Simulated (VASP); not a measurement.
Runs of VASP 6.6.1 on TePb. The structure is that of space group Fm-3m (No. 225), or close to it. The cells are those of the table. 

```tsv
task	level	potentials or basis	cell	pressure (GPa)	relaxed volume (Å³/atom)
relaxation of cell and atoms	PBEsol	VASP PAW PBE potentials, release 64 (Te, Pb_d)	relaxed from a = 4.569 Å, angles 60.0°, 2 atoms	0.0	33.41
relaxation of cell and atoms	PBE+D4	VASP PAW PBE potentials, release 64 (Te, Pb_d)	relaxed from a = 4.569 Å, angles 60.0°, 2 atoms	0.0	33.88
single point	PBE+D4	VASP PAW PBE potentials, release 64 (Te, Pb_d)	a = 4.577 Å, angles 60.0°, 2 atoms	-0.1	-
relaxation of cell and atoms	LDA	VASP PAW LDA potentials, release 64 (Te, Pb_d)	relaxed from a = 4.569 Å, angles 60.0°, 2 atoms	0.0	(a)
single point	PBEsol	VASP PAW PBE potentials, release 64 (Te, Pb_d)	a = 4.555 Å, angles 60.0°, 2 atoms	0.0	-
```

Alike in all rows: no spin polarisation; k mesh 5 × 5 × 5; cutoff (eV) 500; smearing gaussian 0.01 eV.

Question: Estimate the missing entries.

Answer: (a) 32.51.

Caveats: the PAW data sets were made with another functional, which shifts forces and pressure a little (at least some runs).

Wall time of the runs with 2 atoms in the input: PBE+D4 single point, 19 s; PBEsol single point, 26 s; PBE+D4 cell relaxation, 31 s; PBEsol cell relaxation, 33 s; LDA cell relaxation, 33 s. They ran on one MPI rank of Intel Xeon 6975P-C (Granite Rapids). Each time covers all that its run computed. The hosts were shared with other jobs, which can slow a run.
